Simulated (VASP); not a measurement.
# Cr (Pm-3m) in VASP: notebook

The runs below take Cr through single point, relaxation of cell and atoms, with LDA.

All numbers are computed with VASP 6.6.1; they aren't measurements. Logs are shortened: lines on timing, memory, paths and dates and some standing lists are left out, and cuts for length are marked.

## Step 1: The cell of the first run

It takes space group Pm-3m (No. 221, cubic). The conventional cell has a = 2.370 Å, b = 2.370 Å, c = 2.370 Å, α = 90.00°, β = 90.00°, γ = 90.00°. Within 3.1 Å of Cr (site symmetry m-3m) lie 6 Cr at 2.37 Å.

## Step 2: Single point, LDA (volume scaled by 1.12)

The input, INCAR:

```
SYSTEM = Cr
PREC = Accurate ; ENCUT = 520
EDIFF = 1E-7 ; ISMEAR = -1
SIGMA = 0.1 ; LREAL = .False.
LASPH = .True. ; NELM = 60
ALGO = Normal ; ISIF = 2
LWAVE = .False. ; LCHARG = .False.
GGA = CA ; NBANDS = 12
```

The input, KPOINTS:

```
Automatic mesh
0
Gamma
  15 15 15
  0 0 0
```

The input, POSCAR:

```
Cr
1.0
    2.3700810438      0.0000000000      0.0000000000
    0.0000000000      2.3700810438      0.0000000000
    0.0000000000      0.0000000000      2.3700810438
Cr
1
Direct
    0.0000000000      0.0000000000      0.0000000000
```

Potentials or basis: VASP PAW LDA potentials, release 64 (Cr_pv).

On the command line:

```bash
$ cat potpaw_LDA.64/Cr_pv/POTCAR > POTCAR
$ mpirun -np 1 vasp_std > vasp.out
```

OUTCAR:

```text
SYSTEM = Cr
   PREC = Accurate
   ENCUT = 520
   EDIFF = 1E-7
   ISMEAR = -1
   LREAL = .False.
   LASPH = .True.
   NELM = 60
   ISIF = 2
   GGA = CA

 ion  position               nearest neighbor table
   1  0.000  0.000  0.000-

  LATTYP: Found a simple cubic cell.
 ALAT       =     2.3700810438

  Lattice vectors:

 A1 = (   2.3700810438,   0.0000000000,   0.0000000000)
 A2 = (   0.0000000000,   2.3700810438,   0.0000000000)
 A3 = (   0.0000000000,   0.0000000000,   2.3700810438)

Analysis of symmetry for initial positions (statically):
=====================================================================
 Subroutine PRICEL returns:
 Original cell was already a primitive cell.

 Routine SETGRP: Setting up the symmetry group for a
 simple cubic supercell.

 Subroutine GETGRP returns: Found 48 space group operations
 (whereof 48 operations were pure point group operations)
 out of a pool of 48 trial point group operations.

The static configuration has the point symmetry O_h .

Analysis of symmetry for dynamics (positions and initial velocities):
=====================================================================
 Subroutine PRICEL returns:
 Original cell was already a primitive cell.

 Routine SETGRP: Setting up the symmetry group for a
 simple cubic supercell.

 Subroutine GETGRP returns: Found 48 space group operations
 (whereof 48 operations were pure point group operations)
 out of a pool of 48 trial point group operations.

The dynamic configuration has the point symmetry O_h .

 Subroutine INISYM returns: Found 48 space group operations
 (whereof 48 operations are pure point group operations),
 and found     1 'primitive' translations

----------------------------------------------------------------------------------------

                                     Primitive cell

  volume of cell :      13.3134

  direct lattice vectors                    reciprocal lattice vectors
     2.370081044  0.000000000  0.000000000     0.421926500  0.000000000  0.000000000
     0.000000000  2.370081044  0.000000000     0.000000000  0.421926500  0.000000000
     0.000000000  0.000000000  2.370081044     0.000000000  0.000000000  0.421926500

  length of vectors
     2.370081044  2.370081044  2.370081044     0.421926500  0.421926500  0.421926500

  position of ions in fractional coordinates (direct lattice)
     0.000000000  0.000000000  0.000000000

  ion indices of the primitive-cell ions
   primitive index   ion index
                 1           1

----------------------------------------------------------------------------------------

 KPOINTS: Automatic mesh

Automatic generation of k-mesh.
 Grid dimensions read from file:
 generate k-points for:   15   15   15

 Generating k-lattice:

  Cartesian coordinates                     Fractional coordinates (reciprocal lattice)
     0.028128433  0.000000000  0.000000000     0.066666667  0.000000000  0.000000000
     0.000000000  0.028128433  0.000000000     0.000000000  0.066666667  0.000000000
     0.000000000  0.000000000  0.028128433     0.000000000  0.000000000  0.066666667

  Length of vectors
     0.028128433  0.028128433  0.028128433

  Shift w.r.t. Gamma in fractional coordinates (k-lattice)
     0.000000000  0.000000000  0.000000000

 Subroutine IBZKPT returns following result:
 ===========================================

 Found    120 irreducible k-points:

 Following reciprocal coordinates:
            Coordinates               Weight
  0.000000  0.000000  0.000000      1.000000
  0.066667  0.000000  0.000000      6.000000
  0.133333  0.000000  0.000000      6.000000
  0.200000  0.000000  0.000000      6.000000
  0.266667  0.000000  0.000000      6.000000
  0.333333  0.000000  0.000000      6.000000
[... 16 lines left out ...]
  0.266667  0.200000  0.000000     24.000000
  0.333333  0.200000  0.000000     24.000000
 [... further k-points ...]
   k-points           NKPTS =    120   k-points in BZ     NKDIM =    120   number of bands    NBANDS=     12
   number of dos      NEDOS =    301   number of ions     NIONS =      1
   total plane-waves  NPLWV =   5832
   dimension x,y,z NGX =    18 NGY =   18 NGZ =   18
   dimension x,y,z NGXF=    36 NGYF=   36 NGZF=   36
   ions per type =               1
   NGX,Y,Z   is equivalent  to a cutoff of  12.63, 12.63, 12.63 a.u.
   NGXF,Y,Z  is equivalent  to a cutoff of  25.25, 25.25, 25.25 a.u.
 SYSTEM =  Cr
   PREC   = accura    normal or accurate (medium, high low for compatibility)
   ISTART =      0    job   : 0-new  1-cont  2-samecut
   ICHARG =      2    charge: 1-file 2-atom 10-const
   ISPIN  =      1    spin polarized calculation?
   LNONCOLLINEAR =      F non collinear calculations
   LSORBIT =      F    spin-orbit coupling
   LASPH  =      T    aspherical Exc in radial PAW
   ENCUT  =  520.0 eV  38.22 Ry    6.18 a.u.   4.41  4.41  4.41*2*pi/ulx,y,z
   NELM   =     60;   NELMIN=  2; NELMDL= -5     # of ELM steps
   EDIFF  = 0.1E-06   stopping-criterion for ELM
   LREAL  =      F    real-space projection
   EDIFFG = 0.1E-05   stopping-criterion for IOM
   NSW    =      0    number of steps for IOM
   IBRION =     -1    ionic relax: 0-MD 1-quasi-New 2-CG
   NFREE  =      0    steps in history (QN), initial steepest desc. (CG)
   ISIF   =      2    stress and relaxation
   ISYM   =      2    0-nonsym 1-usesym 2-fastsym
   POTIM  = 0.5000    time-step for ionic-motion
   TEBEG  =    0.0;   TEEND  =   0.0 temperature during run
   PSTRESS=    0.0 pullay stress
   NELECT =      12.0000    total number of electrons
   NUPDOWN=      -1.0000    fix difference up-down
   EMIN   =  10.00;   EMAX   =-10.00  energy-range for DOS
   EFERMI =   0.00;   METHOD = LEGACY
   ISMEAR =    -1;   SIGMA  =   0.10  broadening in eV -4-tet -1-fermi 0-gaus
   EFERMI_NEDOS =   21; number of points for ismear=-14 and -15
   IALGO  =     38    algorithm
   IMIX   =      4    mixing-type and parameters
     AMIX     =   0.40;   BMIX     =  1.00
     AMIX_MAG =   1.60;   BMIX_MAG =  1.00
  volume/ion in A,a.u.               =      13.31        89.84
  Fermi-wavevector in a.u.,A,eV,Ry     =   1.581389  2.988392 34.025330  2.500791
  Thomas-Fermi vector in A             =   2.681472
   LORBIT       =      0    0 simple, 1 ext, 2 COOP (PROOUT), +10 PAW based schemes
   GGA     = CA    functional components
   LHFCALC =     F    Hartree Fock is set to
   AEXX    =    0.0000 exact exchange contribution
   IVDW    =     0    specifies the selected vdW correction
   LEPSILON=     F    determine dielectric tensor
   LRPA    =     F    only Hartree local field effects (RPA)
 non-spin polarized calculation
  energy-cutoff  :      520.00
  volume of cell :       13.31
 maximum number of plane-waves:       370
 NGX is ok and might be reduce to    18
   NGX =  9   NGY =  9   NGZ =  9

 number of electron      12.0000023 magnetization

 Free energy of the ion-electron system (eV)
  ---------------------------------------------------
  ext. energy  EPLUGINS =         0.00000000
  ---------------------------------------------------
  free energy    TOTEN  =        -9.51480936 eV

  energy without entropy =       -9.46112562  energy(sigma->0) =       -9.48796749

 E-fermi :   8.9147     XC(G=0): -13.0580

 val. band max:        8.9086154651   @ k =   0.4000   0.3333   0.2000
 cond. band min:       8.9166769135   @ k =   0.3333   0.2667   0.2000
 fundamental gap:      0.0080614484
 Fermi energy:         8.9146939845

 k-point     1 :       0.0000    0.0000    0.0000
  band No.  band energies     occupation
      1     -33.2371      2.00000
      2     -33.2371      2.00000
      3     -33.2371      2.00000
      4       1.8085      2.00000
      5       5.9433      2.00000
      6       5.9433      2.00000
      7      11.2387      0.00000
      8      11.2387      0.00000
      9      11.2387      0.00000
     10      14.6550      0.00000
     11      28.0016      0.00000
     12      28.0016      0.00000

 k-point     2 :       0.0667    0.0000    0.0000
  band No.  band energies     occupation
      1     -33.2794      2.00000
      2     -33.2335      2.00000
      3     -33.2335      2.00000
      4       1.9464      2.00000
      5       5.9725      2.00000
      6       6.0404      2.00000
      7      11.1459      0.00000
      8      11.1459      0.00000
      9      11.2459      0.00000
     10      14.6550      0.00000
     11      26.7532      0.00000
     12      28.2098      0.00000

 k-point     3 :       0.1333    0.0000    0.0000
  band No.  band energies     occupation
      1     -33.3984      2.00000
      2     -33.2232      2.00000
      3     -33.2232      2.00000
      4       2.3453      2.00000
      5       6.0559      2.00000
      6       6.3219      2.00000
      7      10.8913      0.00000
      8      10.8913      0.00000
      9      11.2661      0.00000
     10      14.6550      0.00000
     11      24.4632      0.00000
     12      28.8116      0.00000
[... 286 lines left out ...]
 k-point    23 :       0.2667    0.2000    0.0000
  band No.  band energies     occupation
      1     -33.7285      2.00000
      2     -33.5135      2.00000
      3     -33.1628      2.00000
      4       4.6152      2.00000
      5       6.7823      2.00000
      6       7.8045      1.99997
      7       9.7282      0.00059
      8      10.2403      0.00000
      9      10.7002      0.00000
     10      14.6548      0.00000
     11      20.7776      0.00000
     12      24.3939      0.00000

 k-point    24 :       0.3333    0.2000    0.0000
  band No.  band energies     occupation
      1     -33.9083      2.00000
      2     -33.4936      2.00000
      3     -33.1465      2.00000
      4       5.2569      2.00000
      5       6.8578      2.00000
      6       8.0221      1.99973
      7       9.9153      0.00009
      8      10.0574      0.00002
      9      10.7426      0.00000
     10      14.6546      0.00000
     11      18.8250      0.00000
     12      25.2373      0.00000

 [... further k-points ...]

------------------------ aborting loop because EDIFF is reached ----------------------------------------

  FORCE on cell =-STRESS in cart. coord.  units (eV):
  Direction    XX          YY          ZZ          XY          YZ          ZX
  --------------------------------------------------------------------------------------
  -------------------------------------------------------------------------------------
  Total       -1.6266247     -1.6266247     -1.6266247      0.0000000      0.0000000     -0.0000000
  in kB     -195.7529645   -195.7529645   -195.7529645      0.0000000      0.0000000     -0.0000000
  external PRESSURE =    -195.7529645 kB  Pullay stress =       0.0000000 kB

 VOLUME and BASIS-vectors are now :
 -----------------------------------------------------------------------------
  energy-cutoff  :      520.00
  volume of cell :       13.31
      direct lattice vectors                 reciprocal lattice vectors
     2.370081044  0.000000000  0.000000000     0.421926500  0.000000000  0.000000000
     0.000000000  2.370081044  0.000000000     0.000000000  0.421926500  0.000000000
     0.000000000  0.000000000  2.370081044     0.000000000  0.000000000  0.421926500

 POSITION                                       TOTAL-FORCE (eV/Angst)
 -----------------------------------------------------------------------------------
      0.00000      0.00000      0.00000         0.000000      0.000000      0.000000
 -----------------------------------------------------------------------------------
    total drift:                               -0.000000      0.000000      0.000000

  FREE ENERGIE OF THE ION-ELECTRON SYSTEM (eV)
  ---------------------------------------------------
  free  energy   TOTEN  =        -9.5148093590 eV

  energy  without entropy=       -9.4611256219  energy(sigma->0) =       -9.48796749
```

Run time: 18 s. Hardware: 1 thread of Intel Xeon 8259CL, shared host; peak memory 0.12 GiB.

Results:

- Free energy: -9.5148 eV
- Pressure: -19.6 GPa
- Band gap on the k mesh: zero (band 6 reaches 9.86 eV, above the bottom of band 7 at 8.26 eV)

Levels at points of the mesh, in eV from the Fermi level:
```
           k point  band 4  band 5  band 6  band 7  band 8  band 9
(0.00, 0.00, 0.00)   -7.11   -2.97   -2.97    2.32    2.32    2.32
```

Caveat: the run has no spin polarisation.

(Continued in part 2 of 3.)
